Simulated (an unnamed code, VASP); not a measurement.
# Two plane-wave programs on MgS

```xyz
2
Lattice="0.0000 2.6015 2.7178 2.6015 0.0000 2.7178 2.6015 2.6015 0.0000" Properties=species:S:1:pos:R:3 pbc="T T T"
Mg    0.0000    0.0000    0.0000
S     2.6015    2.6015    2.7178
```

Change from the starting cell: uniaxial_z strain +4.5%.

Alike in both runs: task single point; functional HSE06; k mesh 6 × 6 × 6; no spin polarisation.

|  | VASP | unnamed code |
| --- | --- | --- |
| version | VASP 6.6.1 | unnamed code |
| potentials or method | VASP PAW PBE potentials, release 64 (Mg, S) | plane waves, PAW |
| plane-wave cutoff (eV) | 520 | 420 |
| occupations | gaussian, width 0.01 eV | fixed |
| valence electrons in the cell | 8 | 16 |

```tsv
	VASP	unnamed code	unnamed code less VASP
gap on the k mesh at the Fermi level (eV)	3.46	3.51	+0.053
pressure (GPa)	-3.6	-3.3	+0.30
traceless stress, the component that is largest in VASP (GPa)	-2.12	-2.15	-0.030
```

VASP's potentials hold 8 valence electrons a cell and the unnamed code's 16, so a difference there can come from the potentials and not from the codes. The unnamed code's warnings: stress exchange threshold loose, stress scf threshold loose.

Cost of the runs:

- unnamed code: 26 s of wall time on 4 threads (processor not recorded), started by `dft run input.yaml --threads 4 --pin off --max-ram 3686MiB --backend cpu --events-out ev --progress --plain --runs-dir out`.

Each time is that of a single run on a shared host, so it is rough. A run may also have computed things that aren't shown. The unnamed code was a development build.
